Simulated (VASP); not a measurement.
A run of VASP 6.6.1 is set up as follows.

INCAR

```
SYSTEM = BaO
ALGO = Normal ; EDIFF = 1E-6
ENCUT = 600 ; GGA = PS
GGA_COMPAT = .False. ; ISIF = 2
ISMEAR = 0 ; LASPH = .True.
LCHARG = .True. ; LELF = .True.
LREAL = .False. ; LVHAR = .True.
LWAVE = .False. ; NBANDS = 15
NELM = 120 ; PREC = Accurate
SIGMA = 0.01
```

KPOINTS

```
k-points
0
Gamma
  8 8 8
  0 0 0
```

File POSCAR:

```
BaO
1.0
    0.0000000000      2.7451861549      2.7314602241
    2.7451861549      0.0000000000      2.7314602241
    2.7451861549      2.7451861549      0.0000000000
Ba O
1 1
Direct
    0.0000000000      0.0000000000      0.0000000000
    0.5000000000      0.5000000000      0.5000000000
```

Potentials or basis: VASP PAW PBE potentials, release 64 (Ba_sv, O).

The run is started by

```console
$ cat potpaw_PBE.64/Ba_sv/POTCAR potpaw_PBE.64/O/POTCAR > POTCAR
$ mpirun -np 1 vasp_std > vasp.out
```

**Question.** Estimate the pressure.

**Answer.** 2.3 GPa.

**Question.** Predict the band gap on the k mesh.

**Answer.** 1.72 eV.

Stress tensor (GPa, compression positive):
```
2.06 0.00 0.00
0.00 2.06 0.00
0.00 0.00 2.64
```

Caveat: the cell differs from its parent crystal (z stretched by -0.5 %, x and y held); the PAW data sets were made with another functional, which shifts forces and pressure a little; spin-orbit coupling is left out, which moves the levels of the heavy elements. A k mesh can miss the band edges.

Timing: the PBEsol single point behind this (2 atoms in its input) needed 44 s (wall time) on one MPI rank of Intel Xeon 6975P-C. The host was shared with other jobs, which can slow a run.
